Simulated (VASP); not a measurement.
Input of a VASP 6.6.1 run:

Contents of INCAR:

```
SYSTEM = Mn
PREC = Accurate
ENCUT = 520
EDIFF = 1E-6
ISMEAR = 0
SIGMA = 0.1
LREAL = .False.
LASPH = .True.
NELM = 80
ALGO = Fast
ISIF = 2
LWAVE = .False.
LCHARG = .False.
GGA = PE
NBANDS = 20
```

KPOINTS

```
regular mesh
0
Gamma
  18 18 10
  0 0 0
```

POSCAR

```
Mn
1.0
    2.4812404929      0.0000000000      0.0000000000
   -1.2406202464      2.1488172997      0.0000000000
    0.0000000000      0.0000000000      4.0161585546
Mn
2
Direct
    0.3333333333      0.6666666667      0.2500000000
    0.6666666667      0.3333333333      0.7500000000
```

Potentials or basis: VASP PAW PBE potentials, release 64 (Mn_pv).

Command:

```sh
$ cat potpaw_PBE.64/Mn_pv/POTCAR > POTCAR
$ mpirun -np 1 vasp_std > vasp.out
```

(1) Estimate the band gap on the k mesh.

(2) Estimate the pressure.

Answers

(1) zero (band 13 reaches 11.56 eV, above the bottom of band 14 at 9.39 eV).

(2) -0.1 GPa.

Caveat: the run has no spin polarisation.

The PBE single point behind this (2 atoms in its input) took 30 s of wall time on one MPI rank of Intel Xeon 6975P-C (Granite Rapids). The host was shared with other jobs, which can slow a run.
